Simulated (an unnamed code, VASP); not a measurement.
One calculation of Sb, two programs

File INCAR:

```
ALGO = Normal ; DIPOL = 0.5 0.5 0.388
EDIFF = 1E-6 ; ENCUT = 400
GGA = PE ; GGA_COMPAT = False
IDIPOL = 3 ; ISIF = 2
ISMEAR = 0 ; IVDW = 12
LASPH = True ; LCHARG = True
LDIPOL = True ; LELF = True
LREAL = False ; LVACPOTAV = True
LVHAR = True ; LWAVE = False
NBANDS = 38 ; NELM = 120
NELMDL = -8 ; PREC = Accurate
SIGMA = 0.05
```

File KPOINTS:

```
k-points
0
Gamma
  9 9 1
```

POSCAR

```
Sb
1.0
    4.0686848921      0.0000000000      0.0000000000
   -2.0343424461      3.5235844766      0.0000000000
    0.0000000000      0.0000000000     20.8000277116
Sb
4
Direct
    0.3333333333      0.6666666667      0.2956733491
    0.6666666667      0.3333333333      0.2163458656
    0.7777777778      0.5555555556      0.5600967399
    0.4444444444      0.8888888889      0.4807692564
```

Input for the unnamed code:

```yaml
crystal:
  lattice:
    - [4.0686853555, 0.0, 0.0]
    - [-2.0343426777, 3.5235848779, 0.0]
    - [0.0, 0.0, 20.8000291998]
  atoms:
    - { symbol: Sb, position: [0.3333333333, 0.6666666667, 0.2956733638] }
    - { symbol: Sb, position: [0.6666666667, 0.3333333333, 0.2163458501] }
    - { symbol: Sb, position: [0.7777777778, 0.5555555556, 0.5600967714] }
    - { symbol: Sb, position: [0.4444444444, 0.8888888889, 0.4807692578] }
basis:
  ecutwfc: 420
kpoints:
  mp_grid: { grid: [9, 9, 1] }
hamiltonian:
  xc: pbe
  dispersion: d3bj
scf:
  occupations: { method: gaussian, width: 0.05 }
output:
  forces: true
  eigenvalues: true
efield:
  axis: 3
  dipole_correction: true
  ramp_width: 0.04
```

Alike in both runs: task single point; functional PBE; dispersion D3(BJ); k mesh 9 × 9 × 1; occupations gaussian, width 0.05 eV; no spin polarisation.

|  | VASP | unnamed code |
| --- | --- | --- |
| version | VASP 6.6.1 | unnamed code |
| potentials or method | VASP PAW PBE potentials, release 64 (Sb_d_GW) | scalar-relativistic, plane waves, PAW |
| plane-wave cutoff (eV) | 400 | 420 |
| valence electrons in the cell | 60 | 60 |

The unnamed code gave:

| Property | Result |
| --- | --- |
| gap on the k mesh at the Fermi level (eV) | 0.86 |
| least direct gap on the mesh (eV) | 1.39 |
| rms of the force components (eV/Å) | 0.019 |

**Question.** Estimate VASP's values.

**Answer.** gap on the k mesh at the Fermi level (eV): 0.86; least direct gap on the mesh (eV): 1.40; rms of the force components (eV/Å): 0.019.

Atom by atom the forces differ by 0.003 eV/Å (rms over components).

Spin-orbit coupling is off throughout.

Cost of the runs:

- unnamed code: 11 s of wall time on 1 thread of an Intel Xeon Platinum 8559C (Emerald Rapids), started by `dft run input.yaml --threads 1 --pin off --max-ram 3072MiB --backend cpu --events-out ev --progress --plain --runs-dir out`.

Each run was timed once on a shared host, so it is rough. A time includes anything else that the run computed. The unnamed code was a development build. These times show the scale of the cost.
